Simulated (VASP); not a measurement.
Write the native input for VASP 6.6.1 that does the following.

```yaml
Task: single point
Functional: PBE
Potentials_or_basis: VASP PAW PBE potentials, release 64 (B, Ir, Y_sv)
Cutoff: 420 eV
k_mesh: 3 × 3 × 2
Occupations: methfessel-paxton, width 0.15 eV
Spin: no spin polarisation
Dipole_correction: no
Further_INCAR_settings: ALGO = Normal; EDIFF = 1e-06; NBANDS = 50
```

The structure of YB4Ir6 (a cell with a defect) lies in POSCAR:

```
YB4Ir6
1.0
    2.7057580000      4.6812800000      0.0000000000
    2.7057580000     -4.6812800000      0.0000000000
    0.0409460000      0.0000000000     -6.1744880000
B Ir Y
4 6 1
Direct
    0.3261609704      0.6351990967      0.0059177376
    0.6711474679      0.3086079488      0.0061530608
    0.3274776272      0.6368263523      0.4941091472
    0.6701129563      0.3073123975      0.4942492398
    0.4809522595     -0.0025571652      0.2504920246
   -0.0007617209      0.5390002673      0.2502746786
    0.5179901695      0.5162778173      0.2498441976
    0.4934412578     -0.0010335440      0.7515236891
   -0.0010773753      0.5106450596      0.7497475094
    0.5045994696      0.5046214721      0.7498012791
   -0.0009777269      0.0085186075      0.7503590581
```

The input as run:

INCAR

```
SYSTEM = YB4Ir6
PREC = Accurate
ENCUT = 420
EDIFF = 1E-6
ISMEAR = 1
SIGMA = 0.15
LREAL = .False.
LASPH = .True.
NELM = 120
ALGO = Normal
ISIF = 2
LWAVE = .False.
LCHARG = .False.
GGA = PE
NBANDS = 50
GGA_COMPAT = .False.
```

KPOINTS

```
regular mesh
0
Gamma
  3 3 2
  0 0 0
```

Potentials or basis: VASP PAW PBE potentials, release 64 (B, Ir, Y_sv).

Run with:

```console
$ cat potpaw_PBE.64/B/POTCAR potpaw_PBE.64/Ir/POTCAR potpaw_PBE.64/Y_sv/POTCAR > POTCAR
$ mpirun -np 1 vasp_std > vasp.out
```

Results of the run:

```yaml
Pressure: 10.0 GPa
Largest_force: 0.046 eV/Å
Band_gap_on_the_k_mesh: zero (an odd number of electrons rules out a gap without spin polarisation)
```

Caveat: the k points lie up to 0.51 Å⁻¹ apart, too coarse for converged energies and pressures of a metal; spin-orbit coupling is left out, which moves the levels of the heavy elements.

It took 98 s on 1 thread of Intel Xeon 8481C, with other jobs on the host, peak memory 0.25 GiB.
